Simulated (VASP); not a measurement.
Runs of VASP 6.6.1 on Rh. The structure is that of space group Cmcm (No. 63), or close to it. The cells are those of the table. 

```tsv
cell	further INCAR settings	gap on the mesh (eV)	pressure (GPa)	largest force (eV/Å)
a = 2.970, b = 2.681, c = 8.088 Å, angles 90.0, 90.0, 123.6°, 4 atoms	ALGO = Fast; EDIFF = 1e-06; NBANDS = 38	none	(a)	0.74
a = 2.921, b = 2.775, c = 7.767 Å, angles 90.0, 90.0, 121.8°, 4 atoms	ALGO = Fast; EDIFF = 1e-06; NBANDS = 38	none	13.6	0.45
a = 2.430, b = 2.579, c = 9.688 Å, angles 90.0, 90.0, 118.1°, 4 atoms	ALGO = Fast; EDIFF = 1e-07; NBANDS = 38	none	15.6	0.09
a = 2.627, b = 2.481, c = 9.688 Å, angles 90.0, 90.0, 122.0°, 4 atoms	ALGO = Fast; EDIFF = 1e-06; NBANDS = 38	none	15.3	0.07
```

Alike in all rows: task single point; level PBEsol; potentials or basis VASP PAW PBE potentials, release 64 (Rh_pv); no spin polarisation; k mesh 18 × 18 × 6; cutoff (eV) 520; smearing gaussian 0.15 eV.

Task: Estimate the missing entries.

Result: (a) 10.0.

Caveats: the PAW data sets were made with another functional, which shifts forces and pressure a little; the stress differs along the axes, from -9 to 28 GPa (at least some runs); the stress differs along the axes, from -6 to 46 GPa (at least some runs); the stress differs along the axes, from -27 to 57 GPa (at least some runs); the stress differs along the axes, from -27 to 54 GPa (at least some runs).

A k mesh can miss the band edges, and the runs leave out spin-orbit coupling on Rh.

A gap of «none» marks levels without a gap at the run's occupations.

Run times: 4 timed runs behind this (PBEsol single point; inputs of 4 atoms) took 6 to 9.8 min of wall time each, on one MPI rank of AMD EPYC 9R45 (Zen 5) or Intel Xeon Platinum 8488C (Sapphire Rapids). Launch command: `mpirun -np 1 vasp_std > vasp.out`. The hosts were shared with other jobs.
